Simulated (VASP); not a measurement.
# Te2Pt in VASP: single point with PBE

Aim: the single point of Te2Pt with PBE.

Program: VASP 6.6.1. These are calculated values, not measurements. Logs are shortened: lines on timing, memory, paths and dates and some standing lists are left out, and cuts for length are marked.

### Step 1. The cell of the first run

The cell holds a slab with vacuum, 3 atoms: a = 3.992 Å, b = 3.992 Å, c = 21.660 Å, α = 90.00°, β = 90.00°, γ = 120.00°.

### Step 2. Single point, PBE, non-collinear spin, zero start, spin-orbit coupling

The input, INCAR:

```
SYSTEM = Te2Pt
PREC = Accurate
ENCUT = 400
EDIFF = 1E-6
ISMEAR = 0
SIGMA = 0.04
LREAL = .FALSE.
LASPH = .TRUE.
NELM = 200
ALGO = Normal
ISIF = 2
LWAVE = .FALSE.
LCHARG = .TRUE.
MAGMOM = 0 0 0 0 0 0 0 0 0
LORBIT = 11
LSORBIT = .TRUE.
GGA_COMPAT = .FALSE.
LORBMOM = .TRUE.
LMAXMIX = 4
LDIPOL = .TRUE.
IDIPOL = 3
DIPOL = 0.5 0.5 0.416
GGA = PE
LVHAR = .TRUE.
LVACPOTAV = .TRUE.
NBANDS = 35
NELMDL = -8
```

The input, KPOINTS:

```
Automatic mesh
0
G
  12 12 1
  0 0 0
```

The input, POSCAR:

```
Te2Pt
1.0
    3.9924172082      0.0000000000      0.0000000000
   -1.9962086041      3.4575347248      0.0000000000
    0.0000000000      0.0000000000     21.6600000000
Te Pt
2 1
Direct
    0.3333333333      0.6666666667      0.3514897638
    0.6666666667      0.3333333333      0.4800582129
    0.0000000000      0.0000000000      0.4158438581
```

Potentials or basis: VASP PAW PBE potentials, release 64 (Te, Pt).

On the command line:

```sh
$ cat potpaw_PBE.64/Te/POTCAR potpaw_PBE.64/Pt/POTCAR > POTCAR
$ mpirun -np 1 vasp_ncl > vasp.out
```

OUTCAR:

```text
SYSTEM = Te2Pt
   PREC = Accurate
   ENCUT = 400
   EDIFF = 1E-6
   ISMEAR = 0
   LREAL = .FALSE.
   LASPH = .TRUE.
   NELM = 200
   ISIF = 2
   LORBIT = 11
   LSORBIT = .TRUE.
   GGA = PE
   NELMDL = -8

 ion  position               nearest neighbor table
   1  0.333  0.667  0.351-   3 2.69   3 2.69   3 2.69   2 3.61   2 3.61   2 3.61
   2  0.667  0.333  0.480-   3 2.69   3 2.69   3 2.69   1 3.61   1 3.61   1 3.61
   3  0.000  0.000  0.416-   2 2.69   2 2.69   2 2.69   1 2.69   1 2.69   1 2.69

  LATTYP: Found a hexagonal cell.
 ALAT       =     3.9924172082
 C/A-ratio  =     5.4252847011

  Lattice vectors:

 A1 = (   3.9924172082,   0.0000000000,   0.0000000000)
 A2 = (  -1.9962086041,   3.4575347248,   0.0000000000)
 A3 = (   0.0000000000,   0.0000000000,  21.6600000000)

Analysis of symmetry for initial positions (statically):
=====================================================================
 Subroutine PRICEL returns:
 Original cell was already a primitive cell.

 Routine SETGRP: Setting up the symmetry group for a
 hexagonal supercell.

 Subroutine GETGRP returns: Found  6 space group operations
 (whereof  6 operations were pure point group operations)
 out of a pool of 24 trial point group operations.

The static configuration has the point symmetry C_3v.

Analysis of symmetry for dynamics (positions and initial velocities):
=====================================================================
 Subroutine PRICEL returns:
 Original cell was already a primitive cell.

 Routine SETGRP: Setting up the symmetry group for a
 hexagonal supercell.

 Subroutine GETGRP returns: Found  6 space group operations
 (whereof  6 operations were pure point group operations)
 out of a pool of 24 trial point group operations.

The dynamic configuration has the point symmetry C_3v.

Analysis of structural, dynamic, and magnetic symmetry:
=====================================================================
 Subroutine PRICEL returns:
 Original cell was already a primitive cell.

 Routine SETGRP: Setting up the symmetry group for a
 hexagonal supercell.

 Subroutine GETGRP returns: Found  6 space group operations
 (whereof  6 operations were pure point group operations)
 out of a pool of 24 trial point group operations.

The overall configuration has the point symmetry C_3v.

 Subroutine INISYM returns: Found  6 space group operations
 (whereof  6 operations are pure point group operations),
 and found     1 'primitive' translations

----------------------------------------------------------------------------------------

                                     Primitive cell
[... 1070 lines left out ...]
 -----------------------------------------------------------------------------------
    total drift:                                0.000000     -0.000000     -0.000030

  FREE ENERGIE OF THE ION-ELECTRON SYSTEM (eV)
  ---------------------------------------------------
  free  energy   TOTEN  =       -14.0090059976 eV

  energy  without entropy=      -14.0090059976  energy(sigma->0) =      -14.00900600

 vacuum level on the upper side and lower side of the slab         3.188         3.187

 orbital moment (x)

 # of ion     p       d       tot
 ----------------------------------------
  1         0.000   0.000   0.000
  2         0.000  -0.000  -0.000
  3         0.000   0.000   0.000
 ----------------------------------------
            0.000   0.000   0.000

 orbital moment (y)

 # of ion     p       d       tot
 ----------------------------------------
  1        -0.000   0.000  -0.000
  2         0.000   0.000   0.000
  3         0.000   0.000   0.000
 ----------------------------------------
            0.000   0.000   0.000

 orbital moment (z)

 # of ion     p       d       tot
 ----------------------------------------
  1         0.000   0.000   0.000
  2         0.000   0.000   0.000
  3         0.000   0.000   0.000
 ----------------------------------------
            0.000   0.000   0.000

 Spin-Orbit-Coupling matrix elements

 Ion:    1  E_soc:     -0.1900685
 l=   1
     0.0000000    -0.0325581    -0.0293422
    -0.0325581     0.0000000    -0.0325581
    -0.0293422    -0.0325581     0.0000000
 l=   2
     0.0000000    -0.0000289     0.0000000    -0.0000289    -0.0002061
    -0.0000289     0.0000000    -0.0001163    -0.0000215    -0.0000289
     0.0000000    -0.0001163     0.0000000    -0.0001163     0.0000000
    -0.0000289    -0.0000215    -0.0001163     0.0000000    -0.0000289
    -0.0002061    -0.0000289     0.0000000    -0.0000289     0.0000000
 l=   3
     0.0000000     0.0000000     0.0000000     0.0000000     0.0000000     0.0000000     0.0000000
     0.0000000     0.0000000     0.0000000     0.0000000     0.0000000     0.0000000     0.0000000
     0.0000000     0.0000000     0.0000000     0.0000000     0.0000000     0.0000000     0.0000000
     0.0000000     0.0000000     0.0000000     0.0000000     0.0000000     0.0000000     0.0000000
[... 29 lines left out ...]
 l=   2
     0.0000000    -0.0168456     0.0000000    -0.0168456    -0.0584312
    -0.0168456     0.0000000    -0.0463691    -0.0211029    -0.0168456
     0.0000000    -0.0463691     0.0000000    -0.0463691     0.0000000
    -0.0168456    -0.0211029    -0.0463691     0.0000000    -0.0168456
    -0.0584312    -0.0168456     0.0000000    -0.0168456     0.0000000
 l=   3
     0.0000000     0.0000000     0.0000000     0.0000000     0.0000000     0.0000000     0.0000000
     0.0000000     0.0000000     0.0000000     0.0000000     0.0000000     0.0000000     0.0000000
     0.0000000     0.0000000     0.0000000     0.0000000     0.0000000     0.0000000     0.0000000
     0.0000000     0.0000000     0.0000000     0.0000000     0.0000000     0.0000000     0.0000000
     0.0000000     0.0000000     0.0000000     0.0000000     0.0000000     0.0000000     0.0000000
     0.0000000     0.0000000     0.0000000     0.0000000     0.0000000     0.0000000     0.0000000
     0.0000000     0.0000000     0.0000000     0.0000000     0.0000000     0.0000000     0.0000000

 total charge

# of ion       s       p       d       tot
------------------------------------------
    1        1.386   1.902   0.054   3.342
    2        1.385   1.903   0.054   3.342
    3        0.676   0.677   8.025   9.379
--------------------------------------------------
tot          3.447   4.482   8.133  16.063

 magnetization (x)

# of ion       s       p       d       tot
------------------------------------------
    1        0.000   0.000  -0.000   0.000
    2        0.000  -0.000   0.000  -0.000
    3        0.000   0.000   0.000   0.000
--------------------------------------------------
tot          0.000  -0.000   0.000  -0.000

 magnetization (y)

# of ion       s       p       d       tot
------------------------------------------
    1        0.000   0.000  -0.000  -0.000
    2        0.000   0.000   0.000   0.000
    3        0.000   0.000   0.000   0.000
--------------------------------------------------
tot          0.000   0.000   0.000   0.000

 magnetization (z)

# of ion       s       p       d       tot
------------------------------------------
    1        0.000   0.000   0.000   0.000
    2        0.000   0.000   0.000   0.000
    3        0.000  -0.000   0.000   0.000
--------------------------------------------------
tot          0.000   0.000   0.000   0.000
```

OSZICAR:

```text
N       E                     dE             d eps       ncg     rms          rms(c)
DAV:   1     0.141361035548E+03    0.14136E+03   -0.59295E+03  2178   0.734E+02
DAV:   2     0.292485405365E+01   -0.13844E+03   -0.12786E+03  3186   0.150E+02
DAV:   3    -0.140728697408E+02   -0.16998E+02   -0.16696E+02  2731   0.583E+01
DAV:   4    -0.145189426633E+02   -0.44607E+00   -0.44520E+00  2891   0.105E+01
[... 16 lines left out ...]
DAV:  21    -0.140089913971E+02   -0.16943E-04   -0.10012E-06  2274   0.388E-03    0.109E-03
DAV:  22    -0.140089995803E+02   -0.81832E-05   -0.47459E-07  2028   0.194E-03    0.130E-03
DAV:  23    -0.140090022861E+02   -0.27059E-05   -0.38339E-08  1873   0.729E-04    0.832E-04
DAV:  24    -0.140090057423E+02   -0.34562E-05   -0.11548E-07  1949   0.700E-04    0.551E-04
DAV:  25    -0.140090059976E+02   -0.25531E-06   -0.37553E-09  1924   0.274E-04
   1 F= -.14009006E+02 E0= -.14009006E+02  d E =-.875972E-11  mag=     0.0000     0.0000     0.0000
```

It took 29 min on 1 thread of Intel Xeon 8259CL, shared host; peak memory 1 GiB.

Results:

| Quantity | Value |
| --- | --- |
| Free energy | -14.0090 eV |
| Largest force | 0.163 eV/Å |
| Net moment | 0.00 μB per cell |
| Valence electrons inside the program's atomic spheres | Te 3.34; Pt 9.38 |

Forces on the atoms (eV/Å):
```
Te   0.000  0.000 -0.143
Te   0.000  0.000  0.163
Pt   0.000  0.000 -0.019
```

Moments on the atoms (μB; x, y, z):
```
Te  0.00 0.00 0.00
Te  0.00 0.00 0.00
Pt  0.00 0.00 0.00
```
